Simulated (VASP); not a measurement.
Wanted: the native input for a VASP 6.6.1 run.

* Task: single point
* Functional: PBEsol
* Potentials or basis: VASP PAW PBE potentials, release 64 (Sc_sv, Al)
* Cutoff: 520 eV
* k mesh: 12 × 12 × 12
* Occupations: gaussian, width 0.15 eV
* Spin: no spin polarisation
* Dipole correction: no
* Further INCAR settings: ALGO = Fast; EDIFF = 1e-06; NBANDS = 18

The structure of ScAl3 lies in POSCAR:

```
ScAl3
1.0
    4.2137940679      0.0000000000      0.0000000000
    0.0000000000      3.9288031647      0.0000000000
    0.0000000000      0.0000000000      4.0712986163
Sc Al
1 3
Direct
    0.0000000000      0.0000000000      0.0000000000
    0.5000000000      0.0000000000      0.5000000000
    0.0000000000      0.5000000000      0.5000000000
    0.5000000000      0.5000000000      0.0000000000
```

This cell differs from its parent crystal: strain +0.0350 x Voigt [1, -1, 0, 0, 0, 0].

One way to write it, as run:

INCAR

```
PREC = Accurate ; ENCUT = 520
EDIFF = 1E-6 ; ISMEAR = 0
SIGMA = 0.15 ; LREAL = False
LASPH = True ; NELM = 100
ALGO = Fast ; ISIF = 2
LWAVE = False ; LCHARG = True
GGA = PS ; LELF = True
LVHAR = True ; NBANDS = 18
```

KPOINTS

```
regular mesh
0
Gamma
  12 12 12
```

Potentials or basis: VASP PAW PBE potentials, release 64 (Sc_sv, Al).

The run is started by

```console
$ cat potpaw_PBE.64/Sc_sv/POTCAR potpaw_PBE.64/Al/POTCAR > POTCAR
$ mpirun -np 1 vasp_std > vasp.out
```

It gave:

```
Pressure               : 0.5 GPa
Band gap on the k mesh : zero (bands 10 and 11 overlap by 3.73 eV)
```

Caveat: the cell differs from its parent crystal (strain +0.0350 x Voigt [1, -1, 0, 0, 0, 0]); the stress differs along the axes, from -5 to 6 GPa; the PAW data sets were made with another functional, which shifts forces and pressure a little.

It took 3.5 min on 1 thread of AMD EPYC 9R45 96-Core Processor (Zen 5) (shared host), peak memory 0.44 GiB.
